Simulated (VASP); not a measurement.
# TiH5 (P1) in VASP: single point with PBE

Aim: the single point of TiH5 with PBE.

Everything below comes from runs of VASP 6.6.1. Logs are shortened: lines on timing, memory, paths and dates and some standing lists are left out, and cuts for length are marked.

## (1) The cell of the first run

The typed cell holds 6 atoms: a = 3.002 Å, b = 3.068 Å, c = 5.556 Å, α = 102.24°, β = 92.51°, γ = 118.53°.

The cell was generated, and may not be a known phase.

## (2) Single point, PBE

Input file INCAR:

```
  PREC = Accurate
  ENCUT = 500
  EDIFF = 1E-6
  ISMEAR = 0
  SIGMA = 0.1
  LREAL = F
  LASPH = T
  NELM = 120
  ALGO = Normal
  ISIF = 2
  LWAVE = F
  LCHARG = F
  GGA = PE
  NBANDS = 18
  GGA_COMPAT = F
```

Input file KPOINTS:

```
Automatic mesh
0
Gamma
  6 6 4
```

Input file POSCAR:

```
TiH5
1.0
    3.0020195303      0.0000000000      0.0000000000
   -1.4648744236      2.6951478052      0.0000000000
   -0.2435030092     -1.4735215708      5.3519095717
Ti H
1 5
Direct
    0.1013992572      0.8596981544      0.9125602723
    0.3961712013      0.4555161919      0.8307458436
    0.8216647972      0.2672401521      0.0699582573
    0.6796878316      0.0490903089      0.7219980997
    0.1402887654      0.1226253276      0.2689428026
    0.2964505573      0.9735246551      0.2752575346
```

Potentials or basis: VASP PAW PBE potentials, release 64 (Ti_sv, H).

On the command line:

```console
> cat potpaw_PBE.64/Ti_sv/POTCAR potpaw_PBE.64/H/POTCAR > POTCAR
> mpirun -np 1 vasp_std > vasp.out
```

OUTCAR:

```text
PREC = Accurate
   ENCUT = 500
   EDIFF = 1E-6
   ISMEAR = 0
   LREAL = F
   LASPH = T
   NELM = 120
   ISIF = 2
   GGA = PE

 ion  position               nearest neighbor table
   1  0.101  0.860  0.913-   2 1.78   2 1.84   2 1.84
   2  0.396  0.456  0.831-   1 1.78   1 1.84   1 1.84
   3  0.822  0.267  0.070-
   4  0.680  0.049  0.722-
   5  0.140  0.123  0.269-   6 0.80
   6  0.296  0.974  0.275-   5 0.80

  LATTYP: Found a triclinic cell.
 ALAT       =     3.0675199704
 B/A-ratio  =     3.2309385476
 C/A-ratio  =     1.0114627516
 COS(alpha) =     0.0041844980
 COS(beta)  =     0.5266168948
 COS(gamma) =     0.7176972490

  Lattice vectors:

 A1 = (   1.4648744236,  -2.6951478052,   0.0000000000)
 A2 = (   7.2254104750,  -4.1686693760,   5.3519095717)
 A3 = (  -1.5371451067,  -2.6951478052,   0.0000000000)

Analysis of symmetry for initial positions (statically):
=====================================================================
 Subroutine PRICEL returns:
 Original cell was already a primitive cell.

 Routine SETGRP: Setting up the symmetry group for a
 triclinic supercell.

 Subroutine GETGRP returns: Found  1 space group operations
 (whereof  1 operations were pure point group operations)
 out of a pool of  2 trial point group operations.

The static configuration has the point symmetry C_1 .

Analysis of symmetry for dynamics (positions and initial velocities):
=====================================================================
 Subroutine PRICEL returns:
 Original cell was already a primitive cell.

 Routine SETGRP: Setting up the symmetry group for a
 triclinic supercell.

 Subroutine GETGRP returns: Found  1 space group operations
 (whereof  1 operations were pure point group operations)
 out of a pool of  2 trial point group operations.

The dynamic configuration has the point symmetry C_1 .

 Subroutine INISYM returns: Found  1 space group operations
 (whereof  1 operations are pure point group operations),
 and found     1 'primitive' translations

----------------------------------------------------------------------------------------

                                     Primitive cell

  volume of cell :      43.3017

  direct lattice vectors                    reciprocal lattice vectors
     3.002019530  0.000000000  0.000000000     0.333109092  0.181052404  0.065004403
    -1.464874424  2.695147805  0.000000000     0.000000000  0.371037165  0.102156297
    -0.243503009 -1.473521571  5.351909572     0.000000000  0.000000000  0.186849196

  length of vectors
     3.002019530  3.067519970  5.556392319     0.384665066  0.384843457  0.186849196

  position of ions in fractional coordinates (direct lattice)
     0.101399257  0.859698154  0.912560272
     0.396171201  0.455516192  0.830745844
     0.821664797  0.267240152  0.069958257
     0.679687832  0.049090309  0.721998100
     0.140288765  0.122625328  0.268942803
     0.296450557  0.973524655  0.275257535

  ion indices of the primitive-cell ions
   primitive index   ion index
                 1           1
                 2           2
                 3           3
                 4           4
                 5           5
                 6           6

----------------------------------------------------------------------------------------

 KPOINTS: Automatic mesh

Automatic generation of k-mesh.
 Grid dimensions read from file:
 generate k-points for:    6    6    4

 Generating k-lattice:

  Cartesian coordinates                     Fractional coordinates (reciprocal lattice)
     0.055518182  0.030175401  0.010834067     0.166666667  0.000000000  0.000000000
     0.000000000  0.061839527  0.017026050     0.000000000  0.166666667 -0.000000000
     0.000000000  0.000000000  0.046712299     0.000000000  0.000000000  0.250000000

  Length of vectors
     0.064110844  0.064140576  0.046712299

  Shift w.r.t. Gamma in fractional coordinates (k-lattice)
     0.000000000  0.000000000  0.000000000

 Subroutine IBZKPT returns following result:
 ===========================================

 Found     76 irreducible k-points:

 Following reciprocal coordinates:
            Coordinates               Weight
  0.000000  0.000000  0.000000      1.000000
  0.166667 -0.000000  0.000000      2.000000
  0.333333 -0.000000 -0.000000      2.000000
  0.500000  0.000000  0.000000      1.000000
  0.000000  0.166667  0.000000      2.000000
  0.166667  0.166667 -0.000000      2.000000
[... 16 lines left out ...]
  0.333333 -0.000000  0.250000      2.000000
  0.500000  0.000000  0.250000      2.000000
 [... further k-points ...]
   k-points           NKPTS =     76   k-points in BZ     NKDIM =     76   number of bands    NBANDS=     18
   number of dos      NEDOS =    301   number of ions     NIONS =      6
   total plane-waves  NPLWV =  24192
   dimension x,y,z NGX =    24 NGY =   24 NGZ =   42
   dimension x,y,z NGXF=    48 NGYF=   48 NGZF=   84
   ions per type =               1   5
   NGX,Y,Z   is equivalent  to a cutoff of  13.29, 13.01, 12.57 a.u.
   NGXF,Y,Z  is equivalent  to a cutoff of  26.58, 26.01, 25.13 a.u.
 SYSTEM =  unknown system
   PREC   = accura    normal or accurate (medium, high low for compatibility)
   ISTART =      0    job   : 0-new  1-cont  2-samecut
   ICHARG =      2    charge: 1-file 2-atom 10-const
   ISPIN  =      1    spin polarized calculation?
   LNONCOLLINEAR =      F non collinear calculations
   LSORBIT =      F    spin-orbit coupling
   LASPH  =      T    aspherical Exc in radial PAW
   ENCUT  =  500.0 eV  36.75 Ry    6.06 a.u.   5.47  5.59 10.13*2*pi/ulx,y,z
   NELM   =    120;   NELMIN=  2; NELMDL= -5     # of ELM steps
   EDIFF  = 0.1E-05   stopping-criterion for ELM
   LREAL  =      F    real-space projection
   EDIFFG = 0.1E-04   stopping-criterion for IOM
   NSW    =      0    number of steps for IOM
   IBRION =     -1    ionic relax: 0-MD 1-quasi-New 2-CG
   NFREE  =      0    steps in history (QN), initial steepest desc. (CG)
   ISIF   =      2    stress and relaxation
   ISYM   =      2    0-nonsym 1-usesym 2-fastsym
   POTIM  = 0.5000    time-step for ionic-motion
   TEBEG  =    0.0;   TEEND  =   0.0 temperature during run
   PSTRESS=    0.0 pullay stress
   NELECT =      17.0000    total number of electrons
   NUPDOWN=      -1.0000    fix difference up-down
   EMIN   =  10.00;   EMAX   =-10.00  energy-range for DOS
   EFERMI =   0.00;   METHOD = LEGACY
   ISMEAR =     0;   SIGMA  =   0.10  broadening in eV -4-tet -1-fermi 0-gaus
   EFERMI_NEDOS =   21; number of points for ismear=-14 and -15
   IALGO  =     38    algorithm
   IMIX   =      4    mixing-type and parameters
     AMIX     =   0.40;   BMIX     =  1.00
     AMIX_MAG =   1.60;   BMIX_MAG =  1.00
  volume/ion in A,a.u.               =       7.22        48.70
  Fermi-wavevector in a.u.,A,eV,Ry     =   1.198734  2.265279 19.551074  1.436963
  Thomas-Fermi vector in A             =   2.334615
   LORBIT       =      0    0 simple, 1 ext, 2 COOP (PROOUT), +10 PAW based schemes
   GGA     = PE    functional components
   LHFCALC =     F    Hartree Fock is set to
   AEXX    =    0.0000 exact exchange contribution
   IVDW    =     0    specifies the selected vdW correction
   LEPSILON=     F    determine dielectric tensor
   LRPA    =     F    only Hartree local field effects (RPA)
 non-spin polarized calculation
 Gauss-broadening in eV      SIGMA  =   0.10
  energy-cutoff  :      500.00
  volume of cell :       43.30
 maximum number of plane-waves:      1121
 NGX is ok and might be reduce to    24

 number of electron      16.9999999 magnetization

 Free energy of the ion-electron system (eV)
  ---------------------------------------------------
  ext. energy  EPLUGINS =         0.00000000
  ---------------------------------------------------
  free energy    TOTEN  =       -24.91561226 eV

  energy without entropy =      -24.90630001  energy(sigma->0) =      -24.91095613

 E-fermi :   3.9090     XC(G=0):  -9.1781

 val. band max:        3.9060549548   @ k =   0.1667  -0.0000   0.5000
 cond. band min:       3.9312032063   @ k =   0.1667  -0.0000   0.2500
 fundamental gap:      0.0251482515
 Fermi energy:         3.9089595719

 k-point     1 :       0.0000    0.0000    0.0000
  band No.  band energies     occupation
      1     -53.7749      2.00000
      2     -30.2192      2.00000
      3     -29.8022      2.00000
      4     -29.7993      2.00000
      5      -7.5137      2.00000
      6      -4.8259      2.00000
[... 10 lines left out ...]
     17      18.6092      0.00000
     18      19.0738      0.00000

 k-point     2 :       0.1667   -0.0000    0.0000
  band No.  band energies     occupation
      1     -53.7616      2.00000
      2     -30.2033      2.00000
      3     -29.9055      2.00000
      4     -29.8201      2.00000
      5      -6.9953      2.00000
      6      -4.4343      2.00000
[... 10 lines left out ...]
     17      15.8244      0.00000
     18      17.8194      0.00000

 k-point     3 :       0.3333   -0.0000   -0.0000
  band No.  band energies     occupation
      1     -53.7348      2.00000
      2     -30.1722      2.00000
      3     -30.1073      2.00000
      4     -29.8610      2.00000
      5      -5.7624      2.00000
      6      -3.4168      2.00000
[... 10 lines left out ...]
     17      13.5741      0.00000
     18      15.6175      0.00000

 k-point     4 :       0.5000    0.0000    0.0000
  band No.  band energies     occupation
      1     -53.7214      2.00000
      2     -30.2084      2.00000
      3     -30.1540      2.00000
      4     -29.8813      2.00000
      5      -4.9339      2.00000
      6      -2.3438      2.00000
[... 10 lines left out ...]
     17      13.0781      0.00000
     18      14.6239      0.00000

 k-point     5 :       0.0000    0.1667    0.0000
  band No.  band energies     occupation
      1     -53.7633      2.00000
      2     -30.2053      2.00000
      3     -29.8962      2.00000
      4     -29.8184      2.00000
      5      -7.0091      2.00000
      6      -4.4700      2.00000
[... 10 lines left out ...]
     17      16.1086      0.00000
     18      16.9813      0.00000

 k-point     6 :       0.1667    0.1667   -0.0000
  band No.  band energies     occupation
      1     -53.7445      2.00000
      2     -30.1830      2.00000
      3     -30.0107      2.00000
      4     -29.8798      2.00000
      5      -6.1642      2.00000
      6      -3.7992      2.00000
[... 10 lines left out ...]
     17      13.9274      0.00000
     18      16.1356      0.00000

 k-point     7 :       0.3333    0.1667   -0.0000
  band No.  band energies     occupation
      1     -53.7231      2.00000
      2     -30.1588      2.00000
      3     -30.1375      2.00000
      4     -29.9410      2.00000
      5      -5.0246      2.00000
      6      -2.7178      2.00000
[... 10 lines left out ...]
     17      12.0937      0.00000
     18      15.7914      0.00000

 k-point     8 :       0.5000    0.1667    0.0000
  band No.  band energies     occupation
      1     -53.7206      2.00000
      2     -30.1734      2.00000
      3     -30.1512      2.00000
      4     -29.9252      2.00000
      5      -4.8915      2.00000
      6      -2.5895      2.00000
[... 10 lines left out ...]
     17      13.0033      0.00000
     18      15.7044      0.00000
[... 229 lines left out ...]
     17      12.6409      0.00000
     18      16.2695      0.00000

 k-point    20 :       0.5000    0.5000   -0.0000
  band No.  band energies     occupation
      1     -53.7183      2.00000
      2     -30.2151      2.00000
      3     -30.1511      2.00000
      4     -29.8948      2.00000
      5      -4.5228      2.00000
      6      -2.5513      2.00000
[... 10 lines left out ...]
     17      13.0628      0.00000
     18      14.4199      0.00000

 k-point    21 :       0.0000    0.0000    0.2500
  band No.  band energies     occupation
      1     -53.7749      2.00000
      2     -30.2194      2.00000
      3     -29.8022      2.00000
      4     -29.7993      2.00000
      5      -7.3547      2.00000
      6      -5.1619      2.00000
[... 10 lines left out ...]
     17      16.6419      0.00000
     18      18.5102      0.00000

 k-point    22 :       0.1667   -0.0000    0.2500
  band No.  band energies     occupation
      1     -53.7616      2.00000
      2     -30.2036      2.00000
      3     -29.9055      2.00000
      4     -29.8201      2.00000
      5      -6.7946      2.00000
      6      -4.8369      2.00000
[... 10 lines left out ...]
     17      14.8728      0.00000
     18      16.9627      0.00000

 k-point    23 :       0.3333   -0.0000    0.2500
  band No.  band energies     occupation
      1     -53.7348      2.00000
      2     -30.1724      2.00000
      3     -30.1073      2.00000
      4     -29.8610      2.00000
      5      -5.6148      2.00000
      6      -3.6984      2.00000
[... 10 lines left out ...]
     17      13.5035      0.00000
     18      15.4435      0.00000

 k-point    24 :       0.5000    0.0000    0.2500
  band No.  band energies     occupation
      1     -53.7214      2.00000
      2     -30.2085      2.00000
      3     -30.1540      2.00000
      4     -29.8813      2.00000
      5      -4.9119      2.00000
      6      -2.3556      2.00000
[... 10 lines left out ...]
     17      13.1105      0.00000
     18      14.9571      0.00000

 [... further k-points ...]

------------------------ aborting loop because EDIFF is reached ----------------------------------------

  FORCE on cell =-STRESS in cart. coord.  units (eV):
  Direction    XX          YY          ZZ          XY          YZ          ZX
  --------------------------------------------------------------------------------------
  -------------------------------------------------------------------------------------
  Total        0.2964959      0.1560624      0.2997994     -0.0586480     -0.1094622     -0.0349123
  in kB       10.9704486      5.7743614     11.0926790     -2.1699944     -4.0501388     -1.2917654
  external PRESSURE =       9.2791630 kB  Pullay stress =       0.0000000 kB

 VOLUME and BASIS-vectors are now :
 -----------------------------------------------------------------------------
  energy-cutoff  :      500.00
  volume of cell :       43.30
      direct lattice vectors                 reciprocal lattice vectors
     3.002019530  0.000000000  0.000000000     0.333109092  0.181052404  0.065004403
    -1.464874424  2.695147805  0.000000000     0.000000000  0.371037165  0.102156297
    -0.243503009 -1.473521571  5.351909572     0.000000000  0.000000000  0.186849196

 POSITION                                       TOTAL-FORCE (eV/Angst)
 -----------------------------------------------------------------------------------
     -1.17716      0.97234      4.88394         0.045080     -0.329476      0.067205
      0.31975      0.00356      4.44608         0.004900      0.168599     -0.018643
      2.05815      0.61717      0.37441        -0.060137      0.039782      0.009259
      1.79272     -0.93157      3.86407        -0.001193      0.106624     -0.073766
      0.17603     -0.06580      1.43936         0.024997      0.011634      0.054586
     -0.60317      2.21819      1.47315        -0.013648      0.002836     -0.038642
 -----------------------------------------------------------------------------------
    total drift:                                0.000198     -0.000208      0.000229

  FREE ENERGIE OF THE ION-ELECTRON SYSTEM (eV)
  ---------------------------------------------------
  free  energy   TOTEN  =       -24.9156122563 eV

  energy  without entropy=      -24.9063000126  energy(sigma->0) =      -24.91095613
```

Run time: 70 s. Hardware: 1 thread of Intel Xeon (Emerald Rapids), shared host; peak memory 0.19 GiB.

What came out:

| Property | Result |
| --- | --- |
| Free energy | -24.9156 eV |
| Pressure | 0.9 GPa |
| Largest force | 0.339 eV/Å |
| Band gap on the k mesh | zero (an odd number of electrons rules out a gap without spin polarisation) |

Forces in eV/Å, atoms in the order of the input:
```
Ti   0.045 -0.329  0.067
H    0.005  0.169 -0.019
H   -0.060  0.040  0.009
H   -0.001  0.107 -0.074
H    0.025  0.012  0.055
H   -0.014  0.003 -0.039
```

Stress tensor (GPa, compression positive):
```
 1.10 -0.22 -0.13
-0.22  0.58 -0.41
-0.13 -0.41  1.11
```

Levels at points of the mesh, in eV from the Fermi level:
```csv
k point,band 6,band 7,band 8,band 9,band 10,band 11
"(0.00, 0.00, 0.00)",-8.73,-3.89,-0.72,-0.19,0.58,0.99
"(0.50, 0.00, 0.00)",-6.25,-6.12,-4.21,0.41,0.74,2.06
"(0.00, 0.50, 0.00)",-6.16,-6.10,-4.46,0.50,0.55,2.05
"(0.50, 0.50, 0.00)",-6.46,-6.05,-4.49,0.41,0.90,2.01
"(0.00, 0.00, 0.50)",-9.44,-3.08,-0.81,-0.29,-0.14,1.00
"(0.50, 0.00, 0.50)",-6.29,-6.01,-4.47,0.43,0.70,2.08
"(0.00, 0.50, 0.50)",-6.41,-5.99,-4.20,0.22,0.54,2.05
"(0.50, 0.50, 0.50)",-6.49,-5.95,-4.81,0.45,0.69,2.13
```

Caveat: the k points lie up to 0.40 Å⁻¹ apart, too coarse for converged energies and pressures of a metal; an odd number of electrons without spin polarisation forces a metal; a magnetic or distorted state may lie lower.

The gap in the log of VASP goes by the Fermi energy; the results here count the filled bands.